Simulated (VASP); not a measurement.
# Si62P (a cell with a defect) in VASP: further runs

The runs below take Si62P (a cell with a defect) through single point, with PBE.

Program: VASP 6.6.1. These are calculated values, not measurements. Logs are shortened: lines on timing, memory, paths and dates and some standing lists are left out, and cuts for length are marked.

### 1 The cell of the first run

The cell holds a defect, 63 atoms: a = 10.860 Å, b = 10.860 Å, c = 10.860 Å, α = 90.00°, β = 90.00°, γ = 90.00°.

### 2 Single point, PBE

Contents of INCAR:

```
SYSTEM = Si62P
PREC = Accurate
ENCUT = 520
EDIFF = 1E-6
ISMEAR = 0
SIGMA = 0.02
LREAL = Auto
LASPH = .True.
NELM = 80
ALGO = Normal
ISIF = 2
LWAVE = .False.
LCHARG = .False.
GGA = PE
NBANDS = 164
NELECT = 254.0
```

Contents of KPOINTS:

```
Automatic mesh
0
Gamma
  1 1 1
  0 0 0
```

Contents of POSCAR:

```
Si62P
1.0
   10.8600000000      0.0000000000      0.0000000000
    0.0000000000     10.8600000000      0.0000000000
    0.0000000000      0.0000000000     10.8600000000
Si P
62 1
Direct
    0.4995138122      0.0004861878      0.0016107735
    0.6259488950      0.1227005525      0.1283051565
    0.7487737569      0.2510197053      0.0010197053
    0.8777523941      0.3739277164      0.1239277164
    0.7503743094     -0.0059141805      0.2553949355
    0.8744405157      0.1240485267      0.3755594843
   -0.0016915285     -0.0019209945     -0.0000395028
    0.1257720994      0.1223799263      0.1242279006
    0.2497241252      0.2502758748      0.0002758748
    0.3776200737      0.3742279006      0.1242279006
    0.5019209945      0.5016915285     -0.0000395028
    0.6289989871      0.6253837937      0.1276717311
    0.7501044199      0.7498955801     -0.0008820442
    0.8746162063      0.8710010129      0.1276717311
    0.2500395028     -0.0019209945      0.2516915285
    0.3735124309      0.1264875691      0.3770263352
    0.5019209945      0.2499604972      0.2516915285
    0.6289989871      0.3776717311      0.3753837937
    0.7593099448      0.5014784530      0.2514784530
    0.4997982505      0.0002017495      0.5009635359
    0.6239058011      0.1261901473      0.6260941989
    0.7501044199      0.2491179558      0.4998955801
    0.8746162063      0.3776717311      0.6210010129
    0.7490364641      0.0002017495      0.7502017495
    0.8729736648      0.1264875691      0.8764875691
    0.0010950276      0.4989049724     -0.0031172192
    0.1260722836      0.6222476059      0.1239277164
    0.2489802947      0.7512262431      0.0010197053
    0.3772994475      0.8740511050      0.1283051565
    0.0010950276      0.2468827808      0.2489049724
    0.1260722836      0.3739277164      0.3722476059
    0.2531172192      0.4989049724      0.2489049724
    0.3759514733      0.6255594843      0.3755594843
    0.5059141805      0.7496256906      0.2553949355
    0.6300194291      0.8699805709      0.3898936464
   -0.0053949355     -0.0059141805      0.4996256906
    0.1216948435      0.1227005525      0.6240511050
    0.2489802947      0.2510197053      0.5012262431
    0.3772994475      0.3783051565      0.6240511050
    0.5059141805      0.5053949355      0.4996256906
    0.6300194291      0.6398936464      0.6199805709
    0.8601063536      0.8699805709      0.6199805709
    0.2483892265      0.0004861878      0.7504861878
    0.3737456722      0.1262543278      0.8762543278
    0.4995138122      0.2516107735      0.7504861878
    0.6259488950      0.3783051565      0.8727005525
    0.7503743094      0.5053949355      0.7440858195
    0.8744405157      0.6255594843      0.8740485267
   -0.0014784530      0.7406900552      0.2514784530
    0.1223282689      0.8710010129      0.3753837937
   -0.0014784530      0.5014784530      0.4906900552
    0.1223282689      0.6253837937      0.6210010129
    0.2508820442      0.7498955801      0.4998955801
    0.3738098527      0.8760941989      0.6260941989
   -0.0016915285      0.2499604972      0.7480790055
    0.1257720994      0.3742279006      0.8723799263
    0.2500395028      0.5016915285      0.7480790055
    0.3735124309      0.6270263352      0.8764875691
    0.4997982505      0.7509635359      0.7502017495
    0.6239058011      0.8760941989      0.8761901473
   -0.0053949355      0.7496256906      0.7440858195
    0.1216948435      0.8740511050      0.8727005525
    0.8712375691      0.6287624309      0.3787624309
```

Potentials or basis: VASP PAW PBE potentials, release 64 (Si, P).

The run is started by

```sh
> cat potpaw_PBE.64/Si/POTCAR potpaw_PBE.64/P/POTCAR > POTCAR
> mpirun -np 1 vasp_gam > vasp.out
```

OUTCAR:

```text
SYSTEM = Si62P
   PREC = Accurate
   ENCUT = 520
   EDIFF = 1E-6
   ISMEAR = 0
   LREAL = Auto
   LASPH = .True.
   NELM = 80
   ISIF = 2
   GGA = PE
   NELECT = 254.0

 ion  position               nearest neighbor table
   1  0.500  0.000  0.002-  60 2.35  29 2.35   2 2.35  44 2.36
   2  0.626  0.123  0.128-  17 2.35   1 2.35   3 2.37   5 2.38
   3  0.749  0.251  0.001-  25 2.34   4 2.35   2 2.37  46 2.37
   4  0.878  0.374  0.124-  19 2.34   3 2.35  26 2.35  30 2.35
   5  0.750  0.994  0.255-   6 2.35  14 2.35  35 2.38   2 2.38
   6  0.874  0.124  0.376-  22 2.34   5 2.35  36 2.35  30 2.36
[... 54 lines left out ...]
  61  0.995  0.750  0.744-  48 2.35  52 2.35  42 2.38  62 2.38
  62  0.122  0.874  0.873-   7 2.35  43 2.35  28 2.37  61 2.38
  63  0.871  0.629  0.379-  19 2.30  49 2.30  51 2.30

  LATTYP: Found a simple cubic cell.
 ALAT       =    10.8600000000

  Lattice vectors:

 A1 = (  10.8600000000,   0.0000000000,   0.0000000000)
 A2 = (   0.0000000000,  10.8600000000,   0.0000000000)
 A3 = (   0.0000000000,   0.0000000000,  10.8600000000)

Analysis of symmetry for initial positions (statically):
=====================================================================
 Subroutine PRICEL returns:
 Original cell was already a primitive cell.

 Routine SETGRP: Setting up the symmetry group for a
 simple cubic supercell.

 Subroutine GETGRP returns: Found  6 space group operations
 (whereof  1 operations were pure point group operations)
 out of a pool of 48 trial point group operations.

The static configuration has the point symmetry C_1 .
 The point group associated with its full space group is C_3v.

Analysis of symmetry for dynamics (positions and initial velocities):
=====================================================================
 Subroutine PRICEL returns:
 Original cell was already a primitive cell.

 Routine SETGRP: Setting up the symmetry group for a
 simple cubic supercell.

 Subroutine GETGRP returns: Found  6 space group operations
 (whereof  1 operations were pure point group operations)
 out of a pool of 48 trial point group operations.

The dynamic configuration has the point symmetry C_1 .
 The point group associated with its full space group is C_3v.

 Subroutine INISYM returns: Found  6 space group operations
 (whereof  1 operations are pure point group operations),
 and found     1 'primitive' translations

[... 194 lines left out ...]
   EDIFFG = 0.1E-04   stopping-criterion for IOM
   NSW    =      0    number of steps for IOM
   IBRION =     -1    ionic relax: 0-MD 1-quasi-New 2-CG
   NFREE  =      0    steps in history (QN), initial steepest desc. (CG)
   ISIF   =      2    stress and relaxation
   ISYM   =      2    0-nonsym 1-usesym 2-fastsym
   POTIM  = 0.5000    time-step for ionic-motion
   TEBEG  =    0.0;   TEEND  =   0.0 temperature during run
   PSTRESS=    0.0 pullay stress
   NELECT =     254.0000    total number of electrons
   NUPDOWN=      -1.0000    fix difference up-down
   EMIN   =  10.00;   EMAX   =-10.00  energy-range for DOS
   EFERMI =   0.00;   METHOD = LEGACY
   ISMEAR =     0;   SIGMA  =   0.02  broadening in eV -4-tet -1-fermi 0-gaus
   EFERMI_NEDOS =   21; number of points for ismear=-14 and -15
   IALGO  =     38    algorithm
   IMIX   =      4    mixing-type and parameters
     AMIX     =   0.40;   BMIX     =  1.00
     AMIX_MAG =   1.60;   BMIX_MAG =  1.00
  volume/ion in A,a.u.               =      20.33       137.20
  Fermi-wavevector in a.u.,A,eV,Ry     =   0.954677  1.804077 12.400449  0.911407
  Thomas-Fermi vector in A             =   2.083445
   LORBIT       =      0    0 simple, 1 ext, 2 COOP (PROOUT), +10 PAW based schemes
   GGA     = PE    functional components
   LHFCALC =     F    Hartree Fock is set to
   AEXX    =    0.0000 exact exchange contribution
   IVDW    =     0    specifies the selected vdW correction
   LEPSILON=     F    determine dielectric tensor
   LRPA    =     F    only Hartree local field effects (RPA)
 non-spin polarized calculation
 Gauss-broadening in eV      SIGMA  =   0.02
  energy-cutoff  :      520.00
  volume of cell :     1280.82
 maximum number of plane-waves:     17229
 NGX is ok and might be reduce to    84

 number of electron     253.9999990 magnetization

 Free energy of the ion-electron system (eV)
  ---------------------------------------------------
  ext. energy  EPLUGINS =         0.00000000
  ---------------------------------------------------
  free energy    TOTEN  =      -326.52097648 eV

  energy without entropy =     -326.49840889  energy(sigma->0) =     -326.50969269

 E-fermi :   6.3100     XC(G=0):  -9.3541

 val. band max:        6.3099961118   @ k =   0.0000   0.0000   0.0000
 cond. band min:       6.3099961119   @ k =   0.0000   0.0000   0.0000
 fundamental gap:      0.0000000001
 Fermi energy:         6.3099961118

 k-point     1 :       0.0000    0.0000    0.0000
  band No.  band energies     occupation
      1      -6.3419      2.00000
      2      -5.7651      2.00000
      3      -5.1674      2.00000
      4      -5.1674      2.00000
      5      -5.1306      2.00000
      6      -5.1306      2.00000
[... 131 lines left out ...]
    138       6.9223      0.00000
    139       6.9469      0.00000
 [bands above 139 left out]

------------------------ aborting loop because EDIFF is reached ----------------------------------------

  FORCE on cell =-STRESS in cart. coord.  units (eV):
  Direction    XX          YY          ZZ          XY          YZ          ZX
  --------------------------------------------------------------------------------------
  -------------------------------------------------------------------------------------
  Total       22.4549164     22.4549164     22.4549164     -6.9118198      6.9118198     -6.9118198
  in kB       28.0887588     28.0887588     28.0887588     -8.6459658      8.6459658     -8.6459658
  external PRESSURE =      28.0887588 kB  Pullay stress =       0.0000000 kB

 VOLUME and BASIS-vectors are now :
 -----------------------------------------------------------------------------
  energy-cutoff  :      520.00
  volume of cell :     1280.82
      direct lattice vectors                 reciprocal lattice vectors
    10.860000000  0.000000000  0.000000000     0.092081031  0.000000000  0.000000000
     0.000000000 10.860000000  0.000000000     0.000000000  0.092081031  0.000000000
     0.000000000  0.000000000 10.860000000     0.000000000  0.000000000  0.092081031

 POSITION                                       TOTAL-FORCE (eV/Angst)
 -----------------------------------------------------------------------------------
      5.42472      0.00528      0.01749        -0.003581      0.003581     -0.000825
      6.79780      1.33253      1.39339         0.002589      0.001267     -0.012211
      8.13168      2.72607      0.01107         0.005119     -0.001641     -0.001641
      9.53239      4.06086      1.34586        -0.005515     -0.003081     -0.003081
      8.14907     10.79577      2.77359        -0.003739      0.005220     -0.002488
      9.49642      1.34717      4.07858        -0.002194     -0.003847      0.002194
[... 55 lines left out ...]
      1.32161      9.49220      9.47753         0.012211     -0.002589      0.001267
      9.46164      6.82836      4.11336         0.013599     -0.013599     -0.013599
 -----------------------------------------------------------------------------------
    total drift:                                0.015578     -0.015578     -0.015578

  FREE ENERGIE OF THE ION-ELECTRON SYSTEM (eV)
  ---------------------------------------------------
  free  energy   TOTEN  =      -326.5209764779 eV

  energy  without entropy=     -326.4984088945  energy(sigma->0) =     -326.50969269
```

Run time: 5.1 min. Hardware: 1 thread of Intel Xeon Platinum 8259CL at 2.50GHz (Skylake/Cascade Lake), shared host; peak memory 1 GiB.

Results:

```
Free energy   : -326.5210 eV
Largest force : 0.024 eV/Å
```

Forces in eV/Å, atoms in the order of the input:
```
Si  -0.004  0.004 -0.001
Si   0.003  0.001 -0.012
Si   0.005 -0.002 -0.002
Si  -0.006 -0.003 -0.003
Si  -0.004  0.005 -0.002
Si  -0.002 -0.004  0.002
Si  -0.005  0.000  0.004
Si   0.006  0.004 -0.006
Si  -0.005  0.005  0.005
Si  -0.004 -0.006 -0.006
Si   0.000  0.005  0.004
Si  -0.003  0.006  0.004
Si   0.001 -0.001 -0.009
Si  -0.006  0.003  0.004
Si  -0.004  0.000  0.005
Si   0.003 -0.003 -0.006
Si   0.000  0.004  0.005
Si  -0.003  0.004  0.006
Si  -0.001  0.009  0.009
Si  -0.002  0.002  0.000
Si  -0.001 -0.005  0.001
Si   0.001 -0.009 -0.001
Si  -0.006  0.004  0.003
Si   0.000  0.002  0.002
Si   0.006 -0.003 -0.003
Si  -0.005  0.005 -0.001
Si   0.003  0.006 -0.003
Si   0.002 -0.005 -0.002
Si  -0.001 -0.003 -0.012
Si  -0.005 -0.001  0.005
Si   0.003 -0.003  0.006
Si   0.001  0.005  0.005
Si   0.004  0.002  0.002
Si  -0.005  0.004 -0.002
Si   0.006 -0.006  0.005
Si   0.002  0.005  0.004
Si   0.012  0.001 -0.003
Si   0.002 -0.002 -0.005
Si  -0.001 -0.012 -0.003
Si  -0.005 -0.002  0.004
Si   0.006  0.005 -0.006
Si  -0.005 -0.006 -0.006
Si   0.001  0.004  0.004
Si   0.008 -0.008 -0.008
Si  -0.004 -0.001  0.004
Si   0.003 -0.012  0.001
Si  -0.004 -0.002  0.005
Si  -0.002  0.002 -0.004
Si  -0.009  0.001  0.009
Si  -0.004  0.003  0.006
Si  -0.009  0.009  0.001
Si  -0.004  0.006  0.003
Si   0.009 -0.001 -0.001
Si   0.005  0.001  0.001
Si  -0.005  0.004  0.000
Si   0.006 -0.006  0.004
Si  -0.004  0.005  0.000
Si   0.003 -0.006 -0.003
Si  -0.002  0.000  0.002
Si  -0.001  0.001 -0.005
Si   0.002  0.004  0.005
Si   0.012 -0.003  0.001
P    0.014 -0.014 -0.014
```

Caveat: the k points lie up to 0.58 Å⁻¹ apart; the cell carries a net charge on a neutralising background, which shifts energy and pressure; the cell is charged against a uniform background, so pressure and absolute levels hang on convention.

### 3 Single point, PBE

Contents of INCAR:

```
SYSTEM = Si62P
ALGO = Normal
EDIFF = 1E-6
ENCUT = 520
GGA = PE
ISIF = 2
ISMEAR = 0
LASPH = .TRUE.
LCHARG = .FALSE.
LREAL = Auto
LWAVE = .FALSE.
NBANDS = 164
NELECT = 254.0
NELM = 60
PREC = Accurate
SIGMA = 0.02
```

Contents of KPOINTS:

```
k-points
0
G
  1 1 1
  0 0 0
```

Contents of POSCAR:

```
Si62P
1.0
   10.8600000000      0.0000000000      0.0000000000
    0.0000000000     10.8600000000      0.0000000000
    0.0000000000      0.0000000000     10.8600000000
Si P
62 1
Direct
    0.4995137962      0.0004862038      0.0016107368
    0.6259489051      0.1227005467      0.1283051997
    0.7487737766      0.2510196869      0.0010196869
    0.8777523927      0.3739277218      0.1239277218
    0.7503742941     -0.0059141543      0.2553949807
    0.8744405273      0.1240485229      0.3755594727
   -0.0016915354     -0.0019210234     -0.0000395269
    0.1257720794      0.1223799561      0.1242279206
    0.2497240755      0.2502759245      0.0002759245
    0.3776200439      0.3742279206      0.1242279206
    0.5019210234      0.5016915354     -0.0000395269
    0.6289989456      0.6253837910      0.1276717286
    0.7501044609      0.7498955391     -0.0008820638
    0.8746162090      0.8710010544      0.1276717286
    0.2500395269     -0.0019210234      0.2516915354
    0.3735124627      0.1264875373      0.3770262945
    0.5019210234      0.2499604731      0.2516915354
    0.6289989456      0.3776717286      0.3753837910
    0.7593099600      0.5014784478      0.2514784478
    0.4997982928      0.0002017072      0.5009635581
    0.6239058164      0.1261901278      0.6260941836
    0.7501044609      0.2491179362      0.4998955391
    0.8746162090      0.3776717286      0.6210010544
    0.7490364419      0.0002017072      0.7502017072
    0.8729737055      0.1264875373      0.8764875373
    0.0010950072      0.4989049928     -0.0031171857
    0.1260722782      0.6222476073      0.1239277218
    0.2489803131      0.7512262234      0.0010196869
    0.3772994533      0.8740510949      0.1283051997
    0.0010950072      0.2468828143      0.2489049928
    0.1260722782      0.3739277218      0.3722476073
    0.2531171857      0.4989049928      0.2489049928
    0.3759514771      0.6255594727      0.3755594727
    0.5059141543      0.7496257059      0.2553949807
    0.6300193953      0.8699806047      0.3898936473
   -0.0053949807     -0.0059141543      0.4996257059
    0.1216948003      0.1227005467      0.6240510949
    0.2489803131      0.2510196869      0.5012262234
    0.3772994533      0.3783051997      0.6240510949
    0.5059141543      0.5053949807      0.4996257059
    0.6300193953      0.6398936473      0.6199806047
    0.8601063527      0.8699806047      0.6199806047
    0.2483892632      0.0004862038      0.7504862038
    0.3737457074      0.1262542926      0.8762542926
    0.4995137962      0.2516107368      0.7504862038
    0.6259489051      0.3783051997      0.8727005467
    0.7503742941      0.5053949807      0.7440858457
    0.8744405273      0.6255594727      0.8740485229
   -0.0014784478      0.7406900400      0.2514784478
    0.1223282714      0.8710010544      0.3753837910
   -0.0014784478      0.5014784478      0.4906900400
    0.1223282714      0.6253837910      0.6210010544
    0.2508820638      0.7498955391      0.4998955391
    0.3738098722      0.8760941836      0.6260941836
   -0.0016915354      0.2499604731      0.7480789766
    0.1257720794      0.3742279206      0.8723799561
    0.2500395269      0.5016915354      0.7480789766
    0.3735124627      0.6270262945      0.8764875373
    0.4997982928      0.7509635581      0.7502017072
    0.6239058164      0.8760941836      0.8761901278
   -0.0053949807      0.7496257059      0.7440858457
    0.1216948003      0.8740510949      0.8727005467
    0.8712375834      0.6287624166      0.3787624166
```

Potentials or basis: VASP PAW PBE potentials, release 64 (Si, P).

The run is started by

```sh
> cat potpaw_PBE.64/Si/POTCAR potpaw_PBE.64/P/POTCAR > POTCAR
> mpirun -np 1 vasp_gam > vasp.out
```

Run time: 6.7 min. Hardware: 1 thread of Oxide Virtual Turin-like, shared host; peak memory 1 GiB.

Results (log left out):

```yaml
Free_energy: -326.5210 eV
Largest_force: 0.024 eV/Å
```

Forces on the atoms (eV/Å):
```
Si  -0.004  0.004 -0.001
Si   0.003  0.001 -0.012
Si   0.005 -0.002 -0.002
Si  -0.006 -0.003 -0.003
Si  -0.004  0.005 -0.002
Si  -0.002 -0.004  0.002
Si  -0.005  0.000  0.004
Si   0.006  0.004 -0.006
Si  -0.005  0.005  0.005
Si  -0.004 -0.006 -0.006
Si   0.000  0.005  0.004
Si  -0.003  0.006  0.004
Si   0.001 -0.001 -0.009
Si  -0.006  0.003  0.004
Si  -0.004  0.000  0.005
Si   0.003 -0.003 -0.006
Si   0.000  0.004  0.005
Si  -0.003  0.004  0.006
Si  -0.001  0.009  0.009
Si  -0.002  0.002  0.000
Si  -0.001 -0.005  0.001
Si   0.001 -0.009 -0.001
Si  -0.006  0.004  0.003
Si   0.000  0.002  0.002
Si   0.006 -0.003 -0.003
Si  -0.005  0.005 -0.001
Si   0.003  0.006 -0.003
Si   0.002 -0.005 -0.002
Si  -0.001 -0.003 -0.012
Si  -0.005 -0.001  0.005
Si   0.003 -0.003  0.006
Si   0.001  0.005  0.005
Si   0.004  0.002  0.002
Si  -0.005  0.004 -0.002
Si   0.006 -0.006  0.005
Si   0.002  0.005  0.004
Si   0.012  0.001 -0.003
Si   0.002 -0.002 -0.005
Si  -0.001 -0.012 -0.003
Si  -0.005 -0.002  0.004
Si   0.006  0.005 -0.006
Si  -0.005 -0.006 -0.006
Si   0.001  0.004  0.004
Si   0.008 -0.008 -0.008
Si  -0.004 -0.001  0.004
Si   0.003 -0.012  0.001
Si  -0.004 -0.002  0.005
Si  -0.002  0.002 -0.004
Si  -0.009  0.001  0.009
Si  -0.004  0.003  0.006
Si  -0.009  0.009  0.001
Si  -0.004  0.006  0.003
Si   0.009 -0.001 -0.001
Si   0.005  0.001  0.001
Si  -0.005  0.004  0.000
Si   0.006 -0.006  0.004
Si  -0.004  0.005  0.000
Si   0.003 -0.006 -0.003
Si  -0.002  0.000  0.002
Si  -0.001  0.001 -0.005
Si   0.002  0.004  0.005
Si   0.012 -0.003  0.001
P    0.014 -0.014 -0.014
```

Levels at points of the mesh, in eV from the Fermi level:
```
           k point  band 122  band 123  band 124  band 125  band 126  band 127  band 128  band 129  band 130  band 131
(0.00, 0.00, 0.00)     -1.74     -1.28     -0.87     -0.87     -0.49      0.00      0.00      0.10      0.10      0.10
```

Caveat: the k points lie up to 0.58 Å⁻¹ apart; the cell carries a net charge on a neutralising background, which shifts energy and pressure; the cell is charged against a uniform background, so pressure and absolute levels hang on convention.
